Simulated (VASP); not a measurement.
# Nd3Si2I (P4/mmm) in VASP: further runs

Runs on Nd3Si2I. Level: PBE. Tasks: relaxation of cell and atoms, single point.

Program: VASP 6.6.1. These are calculated values, not measurements. Logs are shortened: lines on timing, memory, paths and dates and some standing lists are left out, and cuts for length are marked.

## (1) The cell of the first run

Symmetry: P4/mmm, No. 123, tetragonal system. The conventional cell has a = 3.776 Å, b = 3.776 Å, c = 14.052 Å, α = 90.00°, β = 90.00°, γ = 90.00°. Nd (site symmetry 4mm) has 9 Nd at 3.53 to 4.63 Å and 4 Si at 3.91 Å and 1 I at 4.71 Å within 4.8 Å. Nd (site symmetry 4/mmm) has 12 Nd at 3.53 to 3.78 Å within 4.6 Å. Si (site symmetry 4mm) has 4 I at 3.25 Å and 5 Si at 3.71 to 3.78 Å and 4 Nd at 3.91 Å within 4.3 Å. I (site symmetry 4/mmm) has 8 Si at 3.25 Å and 4 I at 3.78 Å within 4.3 Å.

The cell was generated, and may not be a known phase.

## (2) Relaxation of cell and atoms, PBE

INCAR reads:

```
PREC = Accurate ; ENCUT = 500
EDIFF = 1E-7 ; ISMEAR = 0
SIGMA = 0.15 ; LREAL = F
LASPH = T ; NELM = 200
ALGO = Normal ; ISIF = 3
LWAVE = F ; LCHARG = F
GGA = PE ; IBRION = 2
NSW = 36 ; EDIFFG = -0.08
GGA_COMPAT = F ; NELMIN = 4
LMAXMIX = 6
```

KPOINTS reads:

```
regular mesh
0
Gamma
  3 3 1
```

POSCAR reads:

```
Nd3Si2I
1.0
    3.7762727200      0.0000000000      0.0000000000
    0.0000000000      3.7762727200      0.0000000000
    0.0000000000      0.0000000000     14.0522644400
Nd Si I
3 2 1
Direct
    0.0000000000      0.0000000000      0.6647679800
    0.0000000000      0.0000000000      0.3352320200
    0.5000000000      0.5000000000      0.5000000000
    0.5000000000      0.5000000000      0.8681410000
    0.5000000000      0.5000000000      0.1318590000
    0.0000000000      0.0000000000      0.0000000000
```

Potentials or basis: VASP PAW PBE potentials, release 64 (Nd_3, Si, I), 4f in core.

On the command line:

```sh
$ cat potpaw_PBE.64/Nd_3/POTCAR potpaw_PBE.64/Si/POTCAR potpaw_PBE.64/I/POTCAR > POTCAR
$ mpirun -np 1 vasp_std > vasp.out
```

OUTCAR:

```text
PREC = Accurate
   ENCUT = 500
   EDIFF = 1E-7
   ISMEAR = 0
   LREAL = F
   LASPH = T
   NELM = 200
   ISIF = 3
   GGA = PE
   IBRION = 2
   NSW = 36
   EDIFFG = -0.08
   NELMIN = 4

 ion  position               nearest neighbor table
   1  0.000  0.000  0.665-   3 3.53   3 3.53   3 3.53   3 3.53
   2  0.000  0.000  0.335-   3 3.53   3 3.53   3 3.53   3 3.53
   3  0.500  0.500  0.500-   1 3.53   2 3.53   1 3.53   2 3.53   1 3.53   2 3.53   1 3.53   2 3.53

   4  0.500  0.500  0.868-   6 3.25   6 3.25   6 3.25   6 3.25
   5  0.500  0.500  0.132-   6 3.25   6 3.25   6 3.25   6 3.25
   6  0.000  0.000  0.000-   4 3.25   5 3.25   4 3.25   5 3.25   4 3.25   5 3.25   4 3.25   5 3.25

  LATTYP: Found a simple tetragonal cell.
 ALAT       =     3.7762727200
 C/A-ratio  =     3.7211995748

  Lattice vectors:

 A1 = (   3.7762727200,   0.0000000000,   0.0000000000)
 A2 = (   0.0000000000,   3.7762727200,   0.0000000000)
 A3 = (   0.0000000000,   0.0000000000,  14.0522644400)

Analysis of symmetry for initial positions (statically):
=====================================================================
 Subroutine PRICEL returns:
 Original cell was already a primitive cell.

 Routine SETGRP: Setting up the symmetry group for a
 simple tetragonal supercell.

 Subroutine GETGRP returns: Found 16 space group operations
 (whereof 16 operations were pure point group operations)
 out of a pool of 16 trial point group operations.

The static configuration has the point symmetry D_4h.

Analysis of symmetry for dynamics (positions and initial velocities):
=====================================================================
 Subroutine PRICEL returns:
 Original cell was already a primitive cell.

 Routine SETGRP: Setting up the symmetry group for a
 simple tetragonal supercell.

 Subroutine GETGRP returns: Found 16 space group operations
 (whereof 16 operations were pure point group operations)
 out of a pool of 16 trial point group operations.

The dynamic configuration has the point symmetry D_4h.

 Subroutine INISYM returns: Found 16 space group operations
 (whereof 16 operations are pure point group operations),
 and found     1 'primitive' translations

----------------------------------------------------------------------------------------

                                     Primitive cell

  volume of cell :     200.3886

  direct lattice vectors                    reciprocal lattice vectors
     3.776272720  0.000000000  0.000000000     0.264811383  0.000000000  0.000000000
     0.000000000  3.776272720  0.000000000     0.000000000  0.264811383  0.000000000
     0.000000000  0.000000000 14.052264440     0.000000000  0.000000000  0.071162908

  length of vectors
     3.776272720  3.776272720 14.052264440     0.264811383  0.264811383  0.071162908

  position of ions in fractional coordinates (direct lattice)
     0.000000000  0.000000000  0.664767980
     0.000000000  0.000000000  0.335232020
     0.500000000  0.500000000  0.500000000
     0.500000000  0.500000000  0.868141000
     0.500000000  0.500000000  0.131859000
     0.000000000  0.000000000  0.000000000

  ion indices of the primitive-cell ions
   primitive index   ion index
                 1           1
                 2           2
                 3           3
                 4           4
                 5           5
                 6           6

----------------------------------------------------------------------------------------

 KPOINTS: regular mesh

Automatic generation of k-mesh.
 Grid dimensions read from file:
 generate k-points for:    3    3    1

 Generating k-lattice:

  Cartesian coordinates                     Fractional coordinates (reciprocal lattice)
     0.088270461  0.000000000  0.000000000     0.333333333  0.000000000  0.000000000
     0.000000000  0.088270461  0.000000000     0.000000000  0.333333333  0.000000000
     0.000000000  0.000000000  0.071162908     0.000000000  0.000000000  1.000000000

  Length of vectors
     0.088270461  0.088270461  0.071162908

  Shift w.r.t. Gamma in fractional coordinates (k-lattice)
     0.000000000  0.000000000  0.000000000

 Subroutine IBZKPT returns following result:
 ===========================================

 Found      3 irreducible k-points:

 Following reciprocal coordinates:
            Coordinates               Weight
  0.000000  0.000000  0.000000      1.000000
  0.333333  0.000000  0.000000      4.000000
  0.333333  0.333333  0.000000      4.000000
   k-points           NKPTS =      3   k-points in BZ     NKDIM =      3   number of bands    NBANDS=     28
   number of dos      NEDOS =    301   number of ions     NIONS =      6
   total plane-waves  NPLWV =  84672
   dimension x,y,z NGX =    28 NGY =   28 NGZ =  108
   dimension x,y,z NGXF=    56 NGYF=   56 NGZF=  216
   ions per type =               3   2   1
   NGX,Y,Z   is equivalent  to a cutoff of  12.33, 12.33, 12.78 a.u.
   NGXF,Y,Z  is equivalent  to a cutoff of  24.65, 24.65, 25.55 a.u.
 SYSTEM =  unknown system
   PREC   = accura    normal or accurate (medium, high low for compatibility)
   ISTART =      0    job   : 0-new  1-cont  2-samecut
   ICHARG =      2    charge: 1-file 2-atom 10-const
   ISPIN  =      1    spin polarized calculation?
   LNONCOLLINEAR =      F non collinear calculations
   LSORBIT =      F    spin-orbit coupling
   LASPH  =      T    aspherical Exc in radial PAW
   ENCUT  =  500.0 eV  36.75 Ry    6.06 a.u.   6.89  6.89 25.62*2*pi/ulx,y,z
   NELM   =    200;   NELMIN=  4; NELMDL= -5     # of ELM steps
   EDIFF  = 0.1E-06   stopping-criterion for ELM
   LREAL  =      F    real-space projection
   EDIFFG = -.8E-01   stopping-criterion for IOM
   NSW    =     36    number of steps for IOM
   IBRION =      2    ionic relax: 0-MD 1-quasi-New 2-CG
   NFREE  =      1    steps in history (QN), initial steepest desc. (CG)
   ISIF   =      3    stress and relaxation
   ISYM   =      2    0-nonsym 1-usesym 2-fastsym
   POTIM  = 0.5000    time-step for ionic-motion
   TEBEG  =    0.0;   TEEND  =   0.0 temperature during run
   PSTRESS=    0.0 pullay stress
   NELECT =      48.0000    total number of electrons
   NUPDOWN=      -1.0000    fix difference up-down
   EMIN   =  10.00;   EMAX   =-10.00  energy-range for DOS
   EFERMI =   0.00;   METHOD = LEGACY
   ISMEAR =     0;   SIGMA  =   0.15  broadening in eV -4-tet -1-fermi 0-gaus
   EFERMI_NEDOS =   21; number of points for ismear=-14 and -15
   IALGO  =     38    algorithm
   IMIX   =      4    mixing-type and parameters
     AMIX     =   0.40;   BMIX     =  1.00
     AMIX_MAG =   1.60;   BMIX_MAG =  1.00
  volume/ion in A,a.u.               =      33.40       225.38
  Fermi-wavevector in a.u.,A,eV,Ry     =   1.016711  1.921305 14.064363  1.033701
  Thomas-Fermi vector in A             =   2.150070
   LORBIT       =      0    0 simple, 1 ext, 2 COOP (PROOUT), +10 PAW based schemes
   GGA     = PE    functional components
   LHFCALC =     F    Hartree Fock is set to
   AEXX    =    0.0000 exact exchange contribution
   IVDW    =     0    specifies the selected vdW correction
   LEPSILON=     F    determine dielectric tensor
   LRPA    =     F    only Hartree local field effects (RPA)
 conjugate gradient relaxation of ions
 non-spin polarized calculation
 Gauss-broadening in eV      SIGMA  =   0.15
  energy-cutoff  :      500.00
  volume of cell :      200.39
 maximum number of plane-waves:      5096
 NGX is ok and might be reduce to    28
   NGX = 13   NGY = 13   NGZ = 51

--------------------------------------- Ionic step        1  -------------------------------------------

 number of electron      48.0000002 magnetization

 Free energy of the ion-electron system (eV)
  ---------------------------------------------------
  ext. energy  EPLUGINS =         0.00000000
  ---------------------------------------------------
  free energy    TOTEN  =       -23.08103566 eV

  energy without entropy =      -22.98636233  energy(sigma->0) =      -23.03369899

 E-fermi :   3.7322     XC(G=0):  -9.1757

 val. band max:        3.6194762778   @ k =   0.3333   0.0000   0.0000
 cond. band min:       3.8578318029   @ k =   0.3333   0.0000   0.0000
 fundamental gap:      0.2383555252
 Fermi energy:         3.7322458660

 k-point     1 :       0.0000    0.0000    0.0000
  band No.  band energies     occupation
      1     -34.4995      2.00000
      2     -34.4892      2.00000
      3     -33.6977      2.00000
      4     -15.8156      2.00000
      5     -15.6967      2.00000
      6     -15.4169      2.00000
[... 195 lines left out ...]
  FREE ENERGIE OF THE ION-ELECTRON SYSTEM (eV)
  ---------------------------------------------------
  free  energy   TOTEN  =       -23.9497513418 eV

  energy  without entropy=      -23.8611776166  energy(sigma->0) =      -23.90546448

 E-fermi :   5.8582     XC(G=0): -10.3768

 val. band max:        5.6717326135   @ k =   0.3333   0.0000   0.0000
 cond. band min:       5.8598976439   @ k =   0.0000   0.0000   0.0000
 fundamental gap:      0.1881650304
 Fermi energy:         5.8582388445

 k-point     1 :       0.0000    0.0000    0.0000
  band No.  band energies     occupation
      1     -31.8495      2.00000
      2     -31.6956      2.00000
      3     -31.6838      2.00000
      4     -13.3986      2.00000
      5     -13.0368      2.00000
      6     -12.7028      2.00000
[... 82 lines left out ...]
     27       6.1209      0.01327
     28       6.5223      0.00000

[... ionic steps 4 to 19 ...]

--------------------------------------- Ionic step       20  -------------------------------------------

 number of electron      47.9999999 magnetization

------------------------ aborting loop because EDIFF is reached ----------------------------------------

  FORCE on cell =-STRESS in cart. coord.  units (eV):
  Direction    XX          YY          ZZ          XY          YZ          ZX
  --------------------------------------------------------------------------------------
  -------------------------------------------------------------------------------------
  Total        0.5540457      0.5540457      0.4293513      0.0000000      0.0000000      0.0000000
  in kB        5.2776684      5.2776684      4.0898674      0.0000000      0.0000000      0.0000000
  external PRESSURE =       4.8817347 kB  Pullay stress =       0.0000000 kB
[... 65 lines left out ...]
  energy  without entropy=      -25.4544024432  energy(sigma->0) =      -25.50319399

--------------------------------------- Ionic step       22  -------------------------------------------

 number of electron      47.9999999 magnetization

 Free energy of the ion-electron system (eV)
  ---------------------------------------------------
  ext. energy  EPLUGINS =         0.00000000
  ---------------------------------------------------
  free energy    TOTEN  =       -25.55319510 eV

  energy without entropy =      -25.45641240  energy(sigma->0) =      -25.50480375

 E-fermi :   4.8030     XC(G=0):  -9.8607

 val. band max:        4.7210455724   @ k =   0.3333   0.3333   0.0000
 cond. band min:       4.8042094284   @ k =   0.3333   0.3333   0.0000
 fundamental gap:      0.0831638561
 Fermi energy:         4.8030040073

 k-point     1 :       0.0000    0.0000    0.0000
  band No.  band energies     occupation
      1     -33.1173      2.00000
      2     -32.8751      2.00000
      3     -32.8645      2.00000
      4     -14.5125      2.00000
      5     -14.1527      2.00000
      6     -14.0561      2.00000
[... 115 lines left out ...]
  FREE ENERGIE OF THE ION-ELECTRON SYSTEM (eV)
  ---------------------------------------------------
  free  energy   TOTEN  =       -25.5531950953 eV

  energy  without entropy=      -25.4564123955  energy(sigma->0) =      -25.50480375

 reached required accuracy - stopping structural energy minimisation
```

It took 4.6 min on 1 thread of Intel Xeon 6975P-C (Granite Rapids), shared host; peak memory 0.3 GiB.

Results:

- Free energy: -25.5532 eV
- Relaxed volume: 28.38 Å³/atom
- Relaxed cell: a = 3.677 Å, b = 3.677 Å, c = 12.596 Å, α = 90.00°, β = 90.00°, γ = 90.00°
- Space group after relaxing (to 0.1 Å): P4/mmm (No. 123)
- Energy gained by relaxing: 412.0 meV/atom
- Ionic steps: 22
- Pressure after relaxing: -0.1 GPa
- Largest force after relaxing: 0.031 eV/Å
- Band gap on the k mesh: zero (bands 24 and 25 overlap by 0.88 eV)

Forces in eV/Å, atoms in the order of the input:
```
Nd   0.000  0.000 -0.031
Nd   0.000  0.000  0.031
Nd   0.000  0.000  0.000
Si   0.000  0.000  0.031
Si   0.000  0.000 -0.031
I    0.000  0.000  0.000
```

Step by step:
```
step  energy change (eV)  largest force (eV/Å)  pressure (GPa)  volume (Å³)
   1              0.0000                1.4441           -3.78       200.39
   2             -0.6359                1.6335           -1.54       178.34
   3             -0.8687                1.7512            2.20       158.70
   4             -1.3693                1.6243            1.88       156.71
   5             -2.0686                0.1382            5.58       150.77
   6             -2.3882                0.2943            0.94       168.21
   7             -2.3902                0.3136            0.53       170.45
   8             -2.4197                0.1526            0.08       171.01
   9             -2.4282                0.1310           -0.30       171.53
  10             -2.4328                0.1415            0.02       170.12
  11             -2.4336                0.1492            0.22       169.24
  12             -2.4380                0.1325            0.15       169.61
  13             -2.4469                0.0903           -0.04       170.72
  14             -2.4523                0.0981           -0.36       172.85
  15             -2.4562                0.1264           -0.17       171.93
  16             -2.4606                0.2049            0.40       169.17
  17             -2.4625                0.1950            0.41       169.00
  18             -2.4668                0.1532            0.46       168.48
  19             -2.4628                0.1178            0.61       167.40
  20             -2.4677                0.1245            0.49       168.20
  21             -2.4709                0.0803            0.22       169.16
  22             -2.4722                0.0308           -0.07       170.26
```

Final structure:
```cif
data_structure
_symmetry_space_group_name_H-M 'P 1'
_symmetry_Int_Tables_number 1
_cell_length_a 3.6765
_cell_length_b 3.6765
_cell_length_c 12.5964
_cell_angle_alpha 90.000
_cell_angle_beta 90.000
_cell_angle_gamma 90.000
_cell_volume 170.26
loop_
_atom_site_label
_atom_site_type_symbol
_atom_site_fract_x
_atom_site_fract_y
_atom_site_fract_z
_atom_site_occupancy
Nd1 Nd 0.00000 0.00000 0.71065 1
Nd2 Nd 0.00000 0.00000 0.28935 1
Nd3 Nd 0.50000 0.50000 0.50000 1
Si1 Si 0.50000 0.50000 0.83951 1
Si2 Si 0.50000 0.50000 0.16049 1
I1 I 0.00000 0.00000 0.00000 1
```

Caveat: the k points lie up to 0.57 Å⁻¹ apart in the final cell, too coarse for converged energies and pressures of a metal; the volume moved by over 15 % at a fixed basis, so the end points are rough; spin-orbit coupling is left out, which moves the levels of the heavy elements; the 4f electrons are frozen in the core, so they carry no moment and show no levels; the run has no spin polarisation. Spin polarisation is off, so any magnetic state and its effect on volume and gap are missing.

## (3) Single point, PBE

This run uses another cell than the first one, of 47.51 Å³/atom.

INCAR reads:

```
SYSTEM = Nd3Si2I
  ALGO = Normal
  EDIFF = 1E-6
  ENCUT = 500
  GGA = PE
  GGA_COMPAT = .False.
  ISIF = 2
  ISMEAR = 0
  LASPH = .True.
  LCHARG = .False.
  LMAXMIX = 6
  LREAL = .False.
  LWAVE = .False.
  NBANDS = 33
  NELM = 200
  PREC = Accurate
  SIGMA = 0.15
```

KPOINTS reads:

```
k-points
0
Gamma
  3 3 2
  0 0 0
```

POSCAR reads:

```
Nd3Si2I
1.0
    5.7398046891      0.0000000000      0.0000000000
    0.0000000000      5.7398046891      0.0000000000
    0.0000000000      0.0000000000      8.6530799110
Nd Si I
3 2 1
Direct
    0.0000000000      0.0000000000      0.8331355949
    0.0000000000      0.0000000000      0.1668644051
    0.5000000000      0.5000000000      0.5000000000
    0.0000000000      0.5000000000      0.5000000000
    0.5000000000      0.0000000000      0.5000000000
    0.0000000000      0.0000000000      0.5000000000
```

Potentials or basis: VASP PAW PBE potentials, release 64 (Nd_3, Si, I), 4f in core.

On the command line:

```sh
$ cat potpaw_PBE.64/Nd_3/POTCAR potpaw_PBE.64/Si/POTCAR potpaw_PBE.64/I/POTCAR > POTCAR
$ mpirun -np 1 vasp_std > vasp.out
```

It took 30 s on 1 thread of Intel Xeon 6975P-C (Granite Rapids), shared host; peak memory 0.35 GiB.

It converged, with:

```
Free energy            : -20.5229 eV
Pressure               : 0.3 GPa
Largest force          : 0.030 eV/Å
Band gap on the k mesh : zero (bands 24 and 25 overlap by 0.21 eV)
```

Forces on the atoms (eV/Å):
```
Nd   0.000  0.000  0.030
Nd   0.000  0.000 -0.030
Nd   0.000  0.000  0.000
Si   0.000  0.000  0.000
Si   0.000  0.000  0.000
I    0.000  0.000  0.000
```

Stress tensor (GPa, compression positive):
```
0.40 0.00 0.00
0.00 0.40 0.00
0.00 0.00 0.14
```

Levels at points of the mesh, in eV from the Fermi level:
| k point | band 21 | band 22 | band 23 | band 24 | band 25 | band 26 | band 27 | band 28 |
| --- | --- | --- | --- | --- | --- | --- | --- | --- |
| (0.00, 0.00, 0.00) | -0.40 | -0.02 | 0.11 | 0.11 | 0.33 | 0.41 | 0.44 | 0.44 |
| (0.00, 0.00, 0.50) | -0.55 | -0.55 | 0.03 | 0.06 | 0.47 | 0.55 | 0.55 | 1.00 |

Caveat: the k points lie up to 0.36 Å⁻¹ apart; spin-orbit coupling is left out, which moves the levels of the heavy elements; the 4f electrons are frozen in the core, so they carry no moment and show no levels; the run has no spin polarisation.

The gap in the log of VASP goes by the Fermi energy; the results here count the filled bands.